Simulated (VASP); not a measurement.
Wanted: the native input for a VASP 6.6.1 run.

```yaml
Task: single point
Functional: LDA
Potentials_or_basis: VASP PAW LDA potentials, release 64 (Ta_pv)
Cutoff: 500 eV
k_mesh: 8 × 8 × 8
Occupations: gaussian, width 0.1 eV
Spin: no spin polarisation
Dipole_correction: no
Further_INCAR_settings: ALGO = Normal; EDIFF = 1e-06; NBANDS = 12
```

The structure of Ta lies in POSCAR:

```
Ta
1.0
   -1.6549278100      1.6549278100      1.6549278100
    1.6549278100     -1.6549278100      1.6549278100
    1.6549278100      1.6549278100     -1.6549278100
Ta
1
Direct
    0.0000000000      0.0000000000      0.0000000000
```

These files were run (other wordings do the same):

INCAR

```
  PREC = Accurate
  ENCUT = 500
  EDIFF = 1E-6
  ISMEAR = 0
  SIGMA = 0.1
  LREAL = F
  LASPH = T
  NELM = 120
  ALGO = Normal
  ISIF = 2
  LWAVE = F
  LCHARG = T
  LELF = T
  LVHAR = T
  NBANDS = 12
  GGA_COMPAT = F
```

KPOINTS

```
Automatic mesh
0
Gamma
  8 8 8
```

Potentials or basis: VASP PAW LDA potentials, release 64 (Ta_pv).

Command:

```console
$ cat potpaw_LDA.64/Ta_pv/POTCAR > POTCAR
$ mpirun -np 1 vasp_std > vasp.out
```

It gave:

- Pressure: -11.1 GPa
- Band gap on the k mesh: zero (an odd number of electrons rules out a gap without spin polarisation)

Caveat: the cell stands under tension; spin-orbit coupling is left out, which moves the levels of the heavy elements.

Run time: 4.9 s on 1 thread of Intel Xeon 8481C, with other jobs on the host, peak memory 0.13 GiB.
